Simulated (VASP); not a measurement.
# InGaP2 (Pm) in VASP: single point with PBEsol

Aim: the single point of InGaP2 with PBEsol.

Everything below comes from runs of VASP 6.6.1. Logs are shortened: lines on timing, memory, paths and dates and some standing lists are left out, and cuts for length are marked.

## 1. The cell of the first run

It takes space group Pm (No. 6, monoclinic). The conventional cell has a = 4.118 Å, b = 3.846 Å, c = 5.438 Å, α = 90.00°, β = 90.00°, γ = 90.00°. Within 3.1 Å of In (site symmetry m) lie 4 P at 2.35 to 2.58 Å. Within 3.1 Å of P (site symmetry m) lie 2 Ga at 2.35 Å and 2 In at 2.35 to 2.58 Å. P (site symmetry m) has 2 In at 2.35 Å and 2 Ga at 2.35 to 2.58 Å within 3.1 Å. Ga (site symmetry m) has 4 P at 2.35 to 2.58 Å within 3.1 Å.

## 2. Single point, PBEsol

Contents of INCAR:

```
SYSTEM = InGaP2
PREC = Accurate
ENCUT = 400
EDIFF = 1E-6
ISMEAR = -1
SIGMA = 0.05
LREAL = .FALSE.
LASPH = .TRUE.
NELM = 120
ALGO = Normal
ISIF = 2
LWAVE = .FALSE.
LCHARG = .TRUE.
GGA = PS
LELF = .TRUE.
LVHAR = .TRUE.
NBANDS = 26
GGA_COMPAT = .FALSE.
```

Contents of KPOINTS:

```
Automatic mesh
0
G
  6 4 6
  0 0 0
```

Contents of POSCAR:

```
InGaP2
1.0
    2.7192440000     -2.7192440000      0.0000000000
    0.0000000000      0.0000000000      5.4384880000
   -2.9115350000     -2.9115350000      0.0000000000
In P Ga
1 2 1
Direct
    0.0000000000      0.0000000000      0.0000000000
    0.0000000000      0.2500000000      0.5330220000
    0.5000000000      0.7500000000      0.0000000000
    0.5000000000      0.5000000000      0.5330220000
```

Potentials or basis: VASP PAW PBE potentials, release 64 (In_d, P, Ga_d).

Command:

```sh
cat potpaw_PBE.64/In_d/POTCAR potpaw_PBE.64/P/POTCAR potpaw_PBE.64/Ga_d/POTCAR > POTCAR
mpirun -np 1 vasp_std > vasp.out
```

OUTCAR:

```text
SYSTEM = InGaP2
   PREC = Accurate
   ENCUT = 400
   EDIFF = 1E-6
   ISMEAR = -1
   LREAL = .FALSE.
   LASPH = .TRUE.
   NELM = 120
   ISIF = 2
   GGA = PS

 ion  position               nearest neighbor table
   1  0.000  0.000  0.000-   3 2.35   3 2.35   2 2.35   2 2.58
   2  0.000  0.250  0.533-   4 2.35   4 2.35   1 2.35   1 2.58
   3  0.500  0.750  0.000-   1 2.35   1 2.35   4 2.35   4 2.58
   4  0.500  0.500  0.533-   2 2.35   2 2.35   3 2.35   3 2.58

  LATTYP: Found a simple orthorhombic cell.
 ALAT       =     3.8455917442
 B/A-ratio  =     1.0707148752
 C/A-ratio  =     1.4142135624

  Lattice vectors:

 A1 = (  -2.7192440000,   2.7192440000,   0.0000000000)
 A2 = (  -2.9115350000,  -2.9115350000,   0.0000000000)
 A3 = (   0.0000000000,   0.0000000000,   5.4384880000)

Analysis of symmetry for initial positions (statically):
=====================================================================
 Subroutine PRICEL returns:
 Original cell was already a primitive cell.

 Routine SETGRP: Setting up the symmetry group for a
 simple orthorhombic supercell.

 Subroutine GETGRP returns: Found  2 space group operations
 (whereof  2 operations were pure point group operations)
 out of a pool of  8 trial point group operations.

The static configuration has the point symmetry C_1h.

Analysis of symmetry for dynamics (positions and initial velocities):
=====================================================================
 Subroutine PRICEL returns:
 Original cell was already a primitive cell.

 Routine SETGRP: Setting up the symmetry group for a
 simple orthorhombic supercell.

 Subroutine GETGRP returns: Found  2 space group operations
 (whereof  2 operations were pure point group operations)
 out of a pool of  8 trial point group operations.

The dynamic configuration has the point symmetry C_1h.

 Subroutine INISYM returns: Found  2 space group operations
 (whereof  2 operations are pure point group operations),
 and found     1 'primitive' translations

----------------------------------------------------------------------------------------

                                     Primitive cell

  volume of cell :      86.1149

  direct lattice vectors                    reciprocal lattice vectors
     2.719244000 -2.719244000  0.000000000     0.183874636 -0.183874636  0.000000000
     0.000000000  0.000000000  5.438488000     0.000000000  0.000000000  0.183874636
    -2.911535000 -2.911535000  0.000000000    -0.171730719 -0.171730719  0.000000000

  length of vectors
     3.845591744  5.438488000  4.117532284     0.260038004  0.183874636  0.242863912

  position of ions in fractional coordinates (direct lattice)
     0.000000000  0.000000000  0.000000000
     0.000000000  0.250000000  0.533022000
     0.500000000  0.750000000  0.000000000
     0.500000000  0.500000000  0.533022000

  ion indices of the primitive-cell ions
   primitive index   ion index
                 1           1
                 2           2
                 3           3
                 4           4

----------------------------------------------------------------------------------------

 KPOINTS: Automatic mesh

Automatic generation of k-mesh.
 Grid dimensions read from file:
 generate k-points for:    6    4    6

 Generating k-lattice:

  Cartesian coordinates                     Fractional coordinates (reciprocal lattice)
     0.030645773 -0.030645773  0.000000000     0.166666667  0.000000000  0.000000000
     0.000000000  0.000000000  0.045968659     0.000000000  0.250000000  0.000000000
    -0.028621787 -0.028621787  0.000000000     0.000000000  0.000000000  0.166666667

  Length of vectors
     0.043339667  0.045968659  0.040477319

  Shift w.r.t. Gamma in fractional coordinates (k-lattice)
     0.000000000  0.000000000  0.000000000

 Subroutine IBZKPT returns following result:
 ===========================================

 Found     56 irreducible k-points:

 Following reciprocal coordinates:
            Coordinates               Weight
  0.000000  0.000000  0.000000      1.000000
  0.166667  0.000000  0.000000      2.000000
  0.333333  0.000000  0.000000      2.000000
  0.500000  0.000000  0.000000      1.000000
  0.000000  0.250000  0.000000      2.000000
  0.166667  0.250000  0.000000      4.000000
[... 16 lines left out ...]
  0.500000  0.250000  0.166667      2.000000
  0.500000 -0.250000  0.166667      2.000000
 [... further k-points ...]
   k-points           NKPTS =     56   k-points in BZ     NKDIM =     56   number of bands    NBANDS=     26
   number of dos      NEDOS =    301   number of ions     NIONS =      4
   total plane-waves  NPLWV =  28224
   dimension x,y,z NGX =    28 NGY =   36 NGZ =   28
   dimension x,y,z NGXF=    56 NGYF=   72 NGZF=   56
   ions per type =               1   2   1
   NGX,Y,Z   is equivalent  to a cutoff of  12.10, 11.00, 11.31 a.u.
   NGXF,Y,Z  is equivalent  to a cutoff of  24.21, 22.01, 22.61 a.u.
 SYSTEM =  InGaP2
   PREC   = accura    normal or accurate (medium, high low for compatibility)
   ISTART =      0    job   : 0-new  1-cont  2-samecut
   ICHARG =      2    charge: 1-file 2-atom 10-const
   ISPIN  =      1    spin polarized calculation?
   LNONCOLLINEAR =      F non collinear calculations
   LSORBIT =      F    spin-orbit coupling
   LASPH  =      T    aspherical Exc in radial PAW
   ENCUT  =  400.0 eV  29.40 Ry    5.42 a.u.   6.27  8.87  6.71*2*pi/ulx,y,z
   NELM   =    120;   NELMIN=  2; NELMDL= -5     # of ELM steps
   EDIFF  = 0.1E-05   stopping-criterion for ELM
   LREAL  =      F    real-space projection
   EDIFFG = 0.1E-04   stopping-criterion for IOM
   NSW    =      0    number of steps for IOM
   IBRION =     -1    ionic relax: 0-MD 1-quasi-New 2-CG
   NFREE  =      0    steps in history (QN), initial steepest desc. (CG)
   ISIF   =      2    stress and relaxation
   ISYM   =      2    0-nonsym 1-usesym 2-fastsym
   POTIM  = 0.5000    time-step for ionic-motion
   TEBEG  =    0.0;   TEEND  =   0.0 temperature during run
   PSTRESS=    0.0 pullay stress
   NELECT =      36.0000    total number of electrons
   NUPDOWN=      -1.0000    fix difference up-down
   EMIN   =  10.00;   EMAX   =-10.00  energy-range for DOS
   EFERMI =   0.00;   METHOD = LEGACY
   ISMEAR =    -1;   SIGMA  =   0.05  broadening in eV -4-tet -1-fermi 0-gaus
   EFERMI_NEDOS =   21; number of points for ismear=-14 and -15
   IALGO  =     38    algorithm
   IMIX   =      4    mixing-type and parameters
     AMIX     =   0.40;   BMIX     =  1.00
     AMIX_MAG =   1.60;   BMIX_MAG =  1.00
  volume/ion in A,a.u.               =      21.53       145.28
  Fermi-wavevector in a.u.,A,eV,Ry     =   1.224098  2.313210 20.387188  1.498416
  Thomas-Fermi vector in A             =   2.359185
   LORBIT       =      0    0 simple, 1 ext, 2 COOP (PROOUT), +10 PAW based schemes
   GGA     = PS    functional components
   LHFCALC =     F    Hartree Fock is set to
   AEXX    =    0.0000 exact exchange contribution
   IVDW    =     0    specifies the selected vdW correction
   LEPSILON=     F    determine dielectric tensor
   LRPA    =     F    only Hartree local field effects (RPA)
 non-spin polarized calculation
  energy-cutoff  :      400.00
  volume of cell :       86.11
 maximum number of plane-waves:      1584
 NGX is ok and might be reduce to    28
   NGX = 13   NGY = 17   NGZ = 13

 number of electron      35.9999994 magnetization

 Free energy of the ion-electron system (eV)
  ---------------------------------------------------
  ext. energy  EPLUGINS =         0.00000000
  ---------------------------------------------------
  free energy    TOTEN  =       -18.41688318 eV

  energy without entropy =      -18.41687500  energy(sigma->0) =      -18.41687909

 E-fermi :   5.9383     XC(G=0):  -9.9636

 val. band max:        5.5369713887   @ k =   0.0000   0.0000   0.0000
 cond. band min:       6.3080423555   @ k =   0.5000   0.5000   0.0000
 fundamental gap:      0.7710709669
 Fermi energy:         5.9383359377

 k-point     1 :       0.0000    0.0000    0.0000
  band No.  band energies     occupation
      1      -9.3035      2.00000
      2      -9.1627      2.00000
      3      -9.1512      2.00000
      4      -9.1129      2.00000
      5      -9.1077      2.00000
      6      -9.0684      2.00000
[... 18 lines left out ...]
     25      13.9335      0.00000
     26      14.9073      0.00000

 k-point     2 :       0.1667    0.0000    0.0000
  band No.  band energies     occupation
      1      -9.2908      2.00000
      2      -9.1819      2.00000
      3      -9.1454      2.00000
      4      -9.1055      2.00000
      5      -9.0959      2.00000
      6      -9.0720      2.00000
[... 18 lines left out ...]
     25      13.5313      0.00000
     26      14.0310      0.00000

 k-point     3 :       0.3333    0.0000    0.0000
  band No.  band energies     occupation
      1      -9.2722      2.00000
      2      -9.2218      2.00000
      3      -9.1365      2.00000
      4      -9.1039      2.00000
      5      -9.0792      2.00000
      6      -9.0754      2.00000
[... 18 lines left out ...]
     25      12.4110      0.00000
     26      12.8332      0.00000

 k-point     4 :       0.5000    0.0000    0.0000
  band No.  band energies     occupation
      1      -9.2556      2.00000
      2      -9.2551      2.00000
      3      -9.1324      2.00000
      4      -9.1076      2.00000
      5      -9.0830      2.00000
      6      -9.0693      2.00000
[... 18 lines left out ...]
     25      11.3320      0.00000
     26      11.4855      0.00000
[... 496 lines left out ...]
      1      -9.2678      2.00000
      2      -9.2386      2.00000
      3      -9.1362      2.00000
      4      -9.1036      2.00000
      5      -9.0847      2.00000
      6      -9.0694      2.00000
[... 18 lines left out ...]
     25      12.0444      0.00000
     26      13.2545      0.00000

 k-point    23 :       0.5000    0.2500    0.1667
  band No.  band energies     occupation
      1      -9.2697      2.00000
      2      -9.2603      2.00000
      3      -9.1318      2.00000
      4      -9.1008      2.00000
      5      -9.0898      2.00000
      6      -9.0634      2.00000
[... 18 lines left out ...]
     25      12.0681      0.00000
     26      12.0883      0.00000

 k-point    24 :       0.5000   -0.2500    0.1667
  band No.  band energies     occupation
      1      -9.2667      2.00000
      2      -9.2637      2.00000
      3      -9.1337      2.00000
      4      -9.1037      2.00000
      5      -9.0890      2.00000
      6      -9.0616      2.00000
[... 18 lines left out ...]
     25      11.8852      0.00000
     26      12.1501      0.00000

 [... further k-points ...]

------------------------ aborting loop because EDIFF is reached ----------------------------------------

  FORCE on cell =-STRESS in cart. coord.  units (eV):
  Direction    XX          YY          ZZ          XY          YZ          ZX
  --------------------------------------------------------------------------------------
  -------------------------------------------------------------------------------------
  Total        3.2261246      3.2261246      4.1197715     -3.0705911      0.8127110      0.8127111
  in kB       60.0224001     60.0224001     76.6487968    -57.1286812     15.1205771     15.1205782
  external PRESSURE =      65.5645323 kB  Pullay stress =       0.0000000 kB

 VOLUME and BASIS-vectors are now :
 -----------------------------------------------------------------------------
  energy-cutoff  :      400.00
  volume of cell :       86.11
      direct lattice vectors                 reciprocal lattice vectors
     2.719244000 -2.719244000  0.000000000     0.183874636 -0.183874636  0.000000000
     0.000000000  0.000000000  5.438488000     0.000000000  0.000000000  0.183874636
    -2.911535000 -2.911535000  0.000000000    -0.171730719 -0.171730719  0.000000000

 POSITION                                       TOTAL-FORCE (eV/Angst)
 -----------------------------------------------------------------------------------
      0.00000      0.00000      0.00000        -0.995437     -0.995437      0.806856
     -1.55191     -1.55191      1.35962         1.148960      1.148960      1.326166
      1.35962     -1.35962      4.07887        -0.611402     -0.611402     -2.335065
     -0.19229     -2.91153      2.71924         0.457879      0.457879      0.202043
 -----------------------------------------------------------------------------------
    total drift:                                0.000075      0.000075      0.000467

  FREE ENERGIE OF THE ION-ELECTRON SYSTEM (eV)
  ---------------------------------------------------
  free  energy   TOTEN  =       -18.4168831793 eV

  energy  without entropy=      -18.4168750029  energy(sigma->0) =      -18.41687909
```

It took 87 s on 1 thread of Intel Xeon 8481C, shared host; peak memory 0.23 GiB.

What came out:

```
Free energy            : -18.4169 eV
Pressure               : 6.6 GPa
Largest force          : 2.490 eV/Å
Band gap on the k mesh : 0.77 eV (least direct gap 0.90 eV)
```

Forces in eV/Å, atoms in the order of the input:
```
In  -0.995 -0.995  0.807
P    1.149  1.149  1.326
P   -0.611 -0.611 -2.335
Ga   0.458  0.458  0.202
```

Caveat: the cell stands under pressure; semilocal functionals underestimate gaps, and a narrow one can read as zero; the PAW data sets were made with another functional, which shifts forces and pressure a little; spin-orbit coupling is left out, which moves the levels of the heavy elements. A k mesh can miss the band edges.
